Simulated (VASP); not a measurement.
NdZrS2: single point with PBE

Crystal: NdZrS2.

```
Nd Zr S
1.0
     1.73518   -6.59565    0.00000
     1.73518    6.59565    0.00000
     0.00000    0.00000    6.93561
Nd Zr S
2 2 4
Direct
  0.47723 0.52277 0.25000
  0.52277 0.47723 0.75000
  0.73337 0.26663 0.25000
  0.26663 0.73337 0.75000
  0.12879 0.87121 0.02532
  0.87121 0.12879 0.52532
  0.87121 0.12879 0.97468
  0.12879 0.87121 0.47468
```

The cell was generated, and may not be a known phase.

- Program: VASP 6.6.1
- Task: single point
- Functional: PBE
- Potentials or basis: VASP PAW PBE potentials, release 64 (Nd_3, Zr_sv, S), 4f in core
- Cutoff: 500 eV
- k mesh: 10 × 10 × 6
- Occupations: gaussian, width 0.1 eV
- Spin: no spin polarisation
- Dipole correction: no
- Further INCAR settings: ALGO = Normal; EDIFF = 1e-06; NBANDS = 45

```yaml
Pressure: 0.0 GPa
Largest_force: 0.012 eV/Å
Band_gap_on_the_k_mesh: zero (bands 35 and 36 overlap by 1.06 eV)
```

Forces in eV/Å, atoms in the order of the input:
```
Nd   0.000  0.000  0.000
Nd   0.000  0.000  0.000
Zr   0.000  0.004  0.000
Zr   0.000 -0.004  0.000
S    0.000  0.012  0.002
S    0.000 -0.012  0.002
S    0.000 -0.012 -0.002
S    0.000  0.012 -0.002
```

Levels at points of the mesh, in eV from the Fermi level:
| k point | band 32 | band 33 | band 34 | band 35 | band 36 | band 37 | band 38 | band 39 |
| --- | --- | --- | --- | --- | --- | --- | --- | --- |
| (0.00, 0.00, 0.00) | -2.80 | -1.80 | -1.28 | -1.25 | -0.41 | 0.06 | 1.06 | 1.54 |
| (0.50, 0.00, 0.00) | -3.08 | -1.69 | -0.86 | -0.23 | 1.03 | 1.20 | 1.30 | 1.45 |
| (0.50, 0.50, 0.00) | -2.56 | -2.15 | -1.27 | -1.15 | -0.11 | 0.41 | 0.57 | 0.86 |
| (0.00, 0.00, 0.50) | -3.24 | -0.78 | -0.78 | -0.46 | -0.46 | 0.32 | 0.32 | 1.42 |
| (0.50, 0.00, 0.50) | -3.46 | -0.58 | -0.58 | 0.25 | 0.25 | 1.18 | 1.18 | 1.70 |
| (0.50, 0.50, 0.50) | -3.26 | -1.31 | -1.31 | -0.23 | -0.23 | 1.32 | 1.32 | 1.55 |

It took 32 min on 1 thread of Intel(R) Xeon(R) Platinum 8488C (Sapphire Rapids), on a shared host, peak memory 0.87 GiB.

Caveat: spin-orbit coupling is left out, which moves the levels of the heavy elements; the 4f electrons are frozen in the core, so they carry no moment and show no levels; the run has no spin polarisation. Spin polarisation is off, so any magnetic state and its effect on volume and gap are missing.
